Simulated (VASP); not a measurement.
# Mg3ZrN3 (C2/m) in VASP: single point with PBE

Aim: the single point of Mg3ZrN3 with PBE.

All numbers are computed with VASP 6.6.1; they aren't measurements. Logs are shortened: lines on timing, memory, paths and dates and some standing lists are left out, and cuts for length are marked.

## (1) The cell of the first run

It takes space group C2/m (No. 12, monoclinic). The conventional cell has a = 9.851 Å, b = 4.511 Å, c = 4.484 Å, α = 90.00°, β = 116.87°, γ = 90.00°. Mg (site symmetry m) has 5 N at 2.08 to 2.26 Å within 2.8 Å. Within 3.3 Å of Mg (site symmetry 2/m) lie 4 N at 2.25 to 2.26 Å and 8 Mg at 3.07 to 3.23 Å and 4 Zr at 3.18 Å. Within 2.8 Å of Zr (site symmetry 2/m) lie 4 N at 2.14 to 2.24 Å. N (site symmetry m) has 1 Zr at 2.14 Å and 5 Mg at 2.24 to 2.26 Å within 2.8 Å. N (site symmetry 2/m) has 4 Mg at 2.08 to 2.26 Å and 2 Zr at 2.24 Å within 2.8 Å.

The cell was generated, and may not be a known phase.

## (2) Single point, PBE

Contents of INCAR:

```
  PREC = Accurate
  ENCUT = 600
  EDIFF = 1E-6
  ISMEAR = 0
  SIGMA = 0.15
  LREAL = F
  LASPH = T
  NELM = 120
  ALGO = Normal
  ISIF = 2
  LWAVE = F
  LCHARG = F
  GGA = PE
  NBANDS = 26
  GGA_COMPAT = F
```

Contents of KPOINTS:

```
Automatic mesh
0
Gamma
  3 3 3
```

Contents of POSCAR:

```
Mg3ZrN3
1.0
    4.9242745238     -2.2552828827      0.1013388554
    4.9242745238      2.2552828827      0.1013388554
   -2.1087300844      0.0000000000      3.9574296929
Mg Zr N
3 1 3
Direct
    0.2634851289      0.2634851289      0.2634256711
    0.7365148711      0.7365148711      0.7365743289
    0.0000000000      0.0000000000      0.5000000000
    0.5000000000      0.5000000000      0.0000000000
    0.2565902548      0.2565902548      0.7567838537
    0.7434097452      0.7434097452      0.2432161463
    0.5000000000      0.5000000000      0.5000000000
```

Potentials or basis: VASP PAW PBE potentials, release 64 (Mg, Zr_sv, N).

Started as:

```console
cat potpaw_PBE.64/Mg/POTCAR potpaw_PBE.64/Zr_sv/POTCAR potpaw_PBE.64/N/POTCAR > POTCAR
mpirun -np 1 vasp_std > vasp.out
```

OUTCAR:

```text
PREC = Accurate
   ENCUT = 600
   EDIFF = 1E-6
   ISMEAR = 0
   LREAL = F
   LASPH = T
   NELM = 120
   ISIF = 2
   GGA = PE

 ion  position               nearest neighbor table
   1  0.263  0.263  0.263-   7 2.08   5 2.24   5 2.24   6 2.26   6 2.26   4 3.05   4 3.06   3 3.07
                             3 3.07   2 3.19   2 3.19   2 3.19   2 3.19   3 3.22   3 3.23   4 3.23
   2  0.737  0.737  0.737-   7 2.08   6 2.24   6 2.24   5 2.26   5 2.26   4 3.05   4 3.06   3 3.07
                             3 3.07   1 3.19   1 3.19   1 3.19   1 3.19   3 3.22   3 3.23   4 3.23
   3  0.000  0.000  0.500-   5 2.25   6 2.25   7 2.26   7 2.26   1 3.07   2 3.07   1 3.07   2 3.07
                             4 3.18   4 3.18   4 3.18   4 3.18   1 3.22   2 3.22   1 3.23   2 3.23
   4  0.500  0.500  0.000-   5 2.14   6 2.14   7 2.24   7 2.24   1 3.05   2 3.05   1 3.06   2 3.06
                             3 3.18   3 3.18   3 3.18   3 3.18   1 3.23   2 3.23   2 3.23   1 3.23
   5  0.257  0.257  0.757-   4 2.14   1 2.24   1 2.24   3 2.25   2 2.26   2 2.26
   6  0.743  0.743  0.243-   4 2.14   2 2.24   2 2.24   3 2.25   1 2.26   1 2.26
   7  0.500  0.500  0.500-   1 2.08   2 2.08   4 2.24   4 2.24   3 2.26   3 2.26

  LATTYP: Found a base centered monoclinic cell.
 ALAT       =     9.8506343246
 B/A-ratio  =     0.4578959706
 C/A-ratio  =     0.4552187670
 COS(beta)  =    -0.4520008239

  Lattice vectors:

 A1 = (   4.9242745238,  -2.2552828827,   0.1013388554)
 A2 = (   4.9242745238,   2.2552828827,   0.1013388554)
 A3 = (  -2.1087300844,   0.0000000000,   3.9574296929)

Analysis of symmetry for initial positions (statically):
=====================================================================
 Subroutine PRICEL returns:
 Original cell was already a primitive cell.

 Routine SETGRP: Setting up the symmetry group for a
 base centered monoclinic supercell.

 Subroutine GETGRP returns: Found  4 space group operations
 (whereof  4 operations were pure point group operations)
 out of a pool of  4 trial point group operations.

The static configuration has the point symmetry C_2h.

Analysis of symmetry for dynamics (positions and initial velocities):
=====================================================================
 Subroutine PRICEL returns:
 Original cell was already a primitive cell.

 Routine SETGRP: Setting up the symmetry group for a
 base centered monoclinic supercell.

 Subroutine GETGRP returns: Found  4 space group operations
 (whereof  4 operations were pure point group operations)
 out of a pool of  4 trial point group operations.

The dynamic configuration has the point symmetry C_2h.

 Subroutine INISYM returns: Found  4 space group operations
 (whereof  4 operations are pure point group operations),
[... 100 lines left out ...]
   TEBEG  =    0.0;   TEEND  =   0.0 temperature during run
   PSTRESS=    0.0 pullay stress
   NELECT =      33.0000    total number of electrons
   NUPDOWN=      -1.0000    fix difference up-down
   EMIN   =  10.00;   EMAX   =-10.00  energy-range for DOS
   EFERMI =   0.00;   METHOD = LEGACY
   ISMEAR =     0;   SIGMA  =   0.15  broadening in eV -4-tet -1-fermi 0-gaus
   EFERMI_NEDOS =   21; number of points for ismear=-14 and -15
   IALGO  =     38    algorithm
   IMIX   =      4    mixing-type and parameters
     AMIX     =   0.40;   BMIX     =  1.00
     AMIX_MAG =   1.60;   BMIX_MAG =  1.00
  volume/ion in A,a.u.               =      12.69        85.67
  Fermi-wavevector in a.u.,A,eV,Ry     =   1.176716  2.223672 18.839465  1.384662
  Thomas-Fermi vector in A             =   2.313075
   LORBIT       =      0    0 simple, 1 ext, 2 COOP (PROOUT), +10 PAW based schemes
   GGA     = PE    functional components
   LHFCALC =     F    Hartree Fock is set to
   AEXX    =    0.0000 exact exchange contribution
   IVDW    =     0    specifies the selected vdW correction
   LEPSILON=     F    determine dielectric tensor
   LRPA    =     F    only Hartree local field effects (RPA)
 non-spin polarized calculation
 Gauss-broadening in eV      SIGMA  =   0.15
  energy-cutoff  :      600.00
  volume of cell :       88.86
 maximum number of plane-waves:      2973
 NGX is ok and might be reduce to    48

 number of electron      33.0000001 magnetization

 Free energy of the ion-electron system (eV)
  ---------------------------------------------------
  ext. energy  EPLUGINS =         0.00000000
  ---------------------------------------------------
  free energy    TOTEN  =       -43.39778781 eV

  energy without entropy =      -43.36143796  energy(sigma->0) =      -43.37961288

 E-fermi :   5.1706     XC(G=0): -10.6180

 val. band max:        5.0429507206   @ k =  -0.3333   0.3333   0.0000
 cond. band min:       5.2417102439   @ k =  -0.3333   0.3333   0.3333
 fundamental gap:      0.1987595233
 Fermi energy:         5.1705777595

 k-point     1 :       0.0000    0.0000    0.0000
  band No.  band energies     occupation
      1     -43.2472      2.00000
      2     -21.5034      2.00000
      3     -21.3484      2.00000
      4     -21.2737      2.00000
      5      -8.7996      2.00000
      6      -7.5166      2.00000
[... 279 lines left out ...]
     25      13.6974      0.00000
     26      13.9662      0.00000

------------------------ aborting loop because EDIFF is reached ----------------------------------------

  FORCE on cell =-STRESS in cart. coord.  units (eV):
  Direction    XX          YY          ZZ          XY          YZ          ZX
  --------------------------------------------------------------------------------------
  -------------------------------------------------------------------------------------
  Total        0.2814283     -0.3827611     -0.2857163      0.0000000      0.0000000      0.0712553
  in kB        5.0740582     -6.9010530     -5.1513682      0.0000000      0.0000000      1.2847088
  external PRESSURE =      -2.3261210 kB  Pullay stress =       0.0000000 kB

 VOLUME and BASIS-vectors are now :
 -----------------------------------------------------------------------------
  energy-cutoff  :      600.00
  volume of cell :       88.86
      direct lattice vectors                 reciprocal lattice vectors
     4.924274524 -2.255282883  0.101338855     0.100436431 -0.221701678  0.053517899
     4.924274524  2.255282883  0.101338855     0.100436431  0.221701678  0.053517899
    -2.108730084  0.000000000  3.957429693    -0.005143800  0.000000000  0.249948373

 POSITION                                       TOTAL-FORCE (eV/Angst)
 -----------------------------------------------------------------------------------
      2.03945      0.00000      1.09589        -0.025134     -0.000000      0.003682
      5.70037      0.00000      3.06422         0.025134     -0.000000     -0.003682
     -1.05437      0.00000      1.97871        -0.000000     -0.000000      0.000000
      4.92427      0.00000      0.10134        -0.000000      0.000000      0.000000
      0.93119      0.00000      3.04692        -0.027964     -0.000000     -0.004033
      6.80863      0.00000      1.11318         0.027964     -0.000000      0.004033
      3.86991      0.00000      2.08005        -0.000000     -0.000000      0.000000
 -----------------------------------------------------------------------------------
    total drift:                               -0.000000      0.000000      0.000000

  FREE ENERGIE OF THE ION-ELECTRON SYSTEM (eV)
  ---------------------------------------------------
  free  energy   TOTEN  =       -43.3977878092 eV

  energy  without entropy=      -43.3614379606  energy(sigma->0) =      -43.37961288
```

OSZICAR:

```text
N       E                     dE             d eps       ncg     rms          rms(c)
DAV:   1     0.223377611704E+03    0.22338E+03   -0.16671E+04   520   0.128E+03
DAV:   2    -0.347073063018E+02   -0.25808E+03   -0.24468E+03   646   0.311E+02
DAV:   3    -0.536943222073E+02   -0.18987E+02   -0.18809E+02   856   0.800E+01
DAV:   4    -0.543111436454E+02   -0.61682E+00   -0.61625E+00   720   0.116E+01
DAV:   5    -0.543234535404E+02   -0.12310E-01   -0.12309E-01   754   0.126E+00    0.236E+01
DAV:   6    -0.437396934044E+02    0.10584E+02   -0.42849E+01   648   0.366E+01    0.915E+00
DAV:   7    -0.435821757592E+02    0.15752E+00   -0.42727E+00   624   0.114E+01    0.670E+00
DAV:   8    -0.434152042257E+02    0.16697E+00   -0.36614E-01   650   0.440E+00    0.283E+00
DAV:   9    -0.434072247365E+02    0.79795E-02   -0.14741E-01   678   0.253E+00    0.876E-01
DAV:  10    -0.433981410380E+02    0.90837E-02   -0.24010E-02   640   0.114E+00    0.319E-01
DAV:  11    -0.433979893319E+02    0.15171E-03   -0.65855E-03   624   0.533E-01    0.169E-01
DAV:  12    -0.433978030496E+02    0.18628E-03   -0.74262E-04   666   0.225E-01    0.540E-02
DAV:  13    -0.433977922477E+02    0.10802E-04   -0.25558E-04   588   0.990E-02    0.336E-02
DAV:  14    -0.433977894446E+02    0.28031E-05   -0.13492E-05   716   0.290E-02    0.216E-02
DAV:  15    -0.433977886522E+02    0.79244E-06   -0.19356E-05   606   0.236E-02    0.588E-03
DAV:  16    -0.433977878092E+02    0.84300E-06   -0.13998E-06   434   0.888E-03
   1 F= -.43397788E+02 E0= -.43379613E+02  d E =-.363498E-01
```

Run time: 78 s. Hardware: 1 thread of Intel Xeon (Emerald Rapids), shared host; peak memory 0.28 GiB.

Results:

* Free energy: -43.3978 eV
* Pressure: -0.2 GPa
* Largest force: 0.028 eV/Å
* Band gap on the k mesh: zero (an odd number of electrons rules out a gap without spin polarisation)

Forces in eV/Å, atoms in the order of the input:
```
Mg  -0.025  0.000  0.004
Mg   0.025  0.000 -0.004
Mg   0.000  0.000  0.000
Zr   0.000  0.000  0.000
N   -0.028  0.000 -0.004
N    0.028  0.000  0.004
N    0.000  0.000  0.000
```

Stress tensor (GPa, compression positive):
```
 0.51  0.00  0.13
 0.00 -0.69  0.00
 0.13  0.00 -0.52
```

Levels at points of the mesh, in eV from the Fermi level:
```csv
k point,band 15,band 16,band 17,band 18,band 19,band 20
"(0.00, 0.00, 0.00)",-0.66,-0.32,-0.28,1.24,3.62,3.69
```

Caveat: the k points lie up to 0.52 Å⁻¹ apart, too coarse for converged energies and pressures of a metal; an odd number of electrons without spin polarisation forces a metal; a magnetic or distorted state may lie lower.

The gap in the log of VASP goes by the Fermi energy; the results here count the filled bands.